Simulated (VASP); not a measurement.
**Al4Co3Ni: single point with PBE**

The system is Al4Co3Ni.

```
Al Ni Co
1.0
    -2.85727    2.86767    2.87381
     2.85489   -2.86783    2.87125
     2.85721    2.86764   -2.87397
Al Ni Co
4 1 3
Cartesian
  -1.4298 1.4338 4.3093
  -1.4288 1.4339 1.4368
  1.4273 1.4337 1.4356
  -1.4286 4.3014 1.4368
  0.0000 0.0001 0.0001
  0.0000 2.8676 -0.0001
  -0.0011 2.8676 2.8725
  -0.0012 -0.0001 2.8726
```

```
Program             : VASP 6.6.1
Task                : single point
Functional          : PBE
Potentials or basis : VASP PAW PBE potentials, release 64 (Al, Ni, Co)
Cutoff              : 520 eV
k mesh              : 6 × 6 × 6
Occupations         : gaussian, width 0.2 eV
Spin                : collinear spin, ferromagnetic start
Starting moments    : [0.0, 0.0, 0.0, 0.0, 0.12, 0.35, 0.35, 0.35] μB
```

The pressure is -0.1 GPa, the net moment is 0.74 μB per cell and the site moments are Al -0.00; Ni +0.07; Co +0.24, +0.28, +0.22 μB. The valence electrons inside the program's atomic spheres are Al 0.81; Ni 9.48; Co 8.42.

Stress tensor (GPa, compression positive):
```
 0.11  0.01  0.12
 0.01 -0.15  0.01
 0.12  0.01 -0.24
```

Levels at points of the mesh, in eV from the Fermi level:
Spin up:
```tsv
k point	band 23	band 24	band 25	band 26	band 27	band 28
(0.00, 0.00, 0.00)	-0.97	-0.96	-0.66	-0.65	-0.44	2.02
(0.50, 0.00, 0.00)	-0.79	-0.70	-0.22	0.13	1.34	1.52
(0.00, 0.50, 0.00)	-0.78	-0.71	-0.22	0.08	1.37	1.54
(0.50, 0.50, 0.00)	-0.78	-0.71	-0.23	0.06	1.39	1.55
(0.00, 0.00, 0.50)	-0.78	-0.71	-0.23	0.06	1.39	1.55
(0.50, 0.00, 0.50)	-0.78	-0.71	-0.22	0.08	1.38	1.54
(0.00, 0.50, 0.50)	-0.79	-0.70	-0.22	0.13	1.34	1.52
(0.50, 0.50, 0.50)	-0.63	-0.19	-0.14	0.04	2.31	2.31
```
Spin down:
```tsv
k point	band 22	band 23	band 24	band 25	band 26	band 27
(0.00, 0.00, 0.00)	-0.84	-0.83	-0.83	-0.38	-0.35	0.06
(0.50, 0.00, 0.00)	-1.02	-0.67	-0.61	0.04	0.48	1.50
(0.00, 0.50, 0.00)	-1.03	-0.68	-0.60	0.00	0.48	1.51
(0.50, 0.50, 0.00)	-1.03	-0.69	-0.60	-0.01	0.47	1.52
(0.00, 0.00, 0.50)	-1.03	-0.69	-0.60	-0.01	0.47	1.52
(0.50, 0.00, 0.50)	-1.03	-0.68	-0.61	0.00	0.48	1.52
(0.00, 0.50, 0.50)	-1.02	-0.67	-0.61	0.04	0.48	1.50
(0.50, 0.50, 0.50)	-0.37	-0.35	0.28	0.28	0.37	2.30
```

Wall time 4.7 min on 4 MPI ranks on Oxide Virtual Turin-like Processor, with other jobs on the host, peak memory 0.7 GiB a rank.
